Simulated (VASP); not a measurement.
ThSb, 2 atoms in the cell. Symmetry: I4mm, No. 107, tetragonal system. Conventional cell: a = 4.488 Å, b = 4.488 Å, c = 6.346 Å, α = 90.00°, β = 90.00°, γ = 90.00°. Within 4.1 Å of Th (site symmetry 4mm) lie 6 Sb at 3.13 to 3.21 Å. Within 4.1 Å of Sb (site symmetry 4mm) lie 6 Th at 3.13 to 3.21 Å.  This cell differs from its parent crystal: atoms displaced along a vibrational mode, the cell strained.

| Quantity | Value |
| --- | --- |
| Program | VASP 6.6.1 |
| Task | single point |
| Functional | PBEsol |
| Potentials or basis | VASP PAW PBE potentials, release 64 (Th, Sb) |
| Cutoff | 520 eV |
| k mesh | 12 × 12 × 12 |
| Occupations | gaussian, width 0.15 eV |
| Spin | no spin polarisation |
| Dipole correction | no |
| Further INCAR settings | ALGO = Fast; EDIFF = 1e-07; NBANDS = 16 |

Potentials or basis: VASP PAW PBE potentials, release 64 (Th, Sb).

The run is started by

```console
$ cat potpaw_PBE.64/Th/POTCAR potpaw_PBE.64/Sb/POTCAR > POTCAR
$ mpirun -np 1 vasp_std > vasp.out
```

Hardware: 1 thread of Intel(R) Xeon(R) Platinum 8488C (Sapphire Rapids), with other jobs on the host.

Task: How long does it take, and how much memory?

Result: It took 5 min on 1 thread of Intel(R) Xeon(R) Platinum 8488C (Sapphire Rapids), with other jobs on the host, peak memory 0.38 GiB. Counts: scf iterations 35, k points 163.
